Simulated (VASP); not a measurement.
SiGe: single point with PBE

SiGe:

```
CELL_PARAMETERS angstrom
3.21015 0.00000 0.00000
0.00000 3.21015 0.00000
0.00000 0.00000 3.21015
ATOMIC_POSITIONS crystal
Ge 0.00000 0.00000 0.00000
Si 0.50000 0.50000 0.50000
```

```json
{
  "Program": "VASP 6.6.1",
  "Task": "single point",
  "Functional": "PBE",
  "Potentials or basis": "VASP PAW PBE potentials, release 64 (Ge_d, Si)",
  "Cutoff": "500 eV",
  "k mesh": "6 × 6 × 6",
  "Occupations": "fermi-dirac, width 0.02 eV",
  "Spin": "no spin polarisation"
}
```

* Pressure: 4.3 GPa
* Band gap on the k mesh: zero (bands 9 and 10 overlap by 5.33 eV)

Levels at points of the mesh, in eV from the Fermi level:
| k point | band 6 | band 7 | band 8 | band 9 | band 10 | band 11 | band 12 | band 13 |
| --- | --- | --- | --- | --- | --- | --- | --- | --- |
| (0.00, 0.00, 0.00) | -13.54 | -0.62 | -0.31 | -0.31 | -0.31 | 3.61 | 3.61 | 10.48 |
| (0.50, 0.00, 0.00) | -10.25 | -9.66 | 3.05 | 3.05 | 3.19 | 3.19 | 3.60 | 4.24 |
| (0.50, 0.50, 0.00) | -7.47 | -6.39 | -5.74 | -5.74 | 4.80 | 5.41 | 7.59 | 7.59 |
| (0.50, 0.50, 0.50) | -5.06 | -3.94 | -2.28 | -2.28 | -2.28 | -1.98 | -1.98 | -1.98 |

It took 6 s on 1 thread of Intel(R) Xeon(R) Processor (Emerald Rapids), on a shared host, peak memory 0.14 GiB.

Caveat: the cell stands under pressure; the structure was generated, so it needn't be the stable form of SiGe.
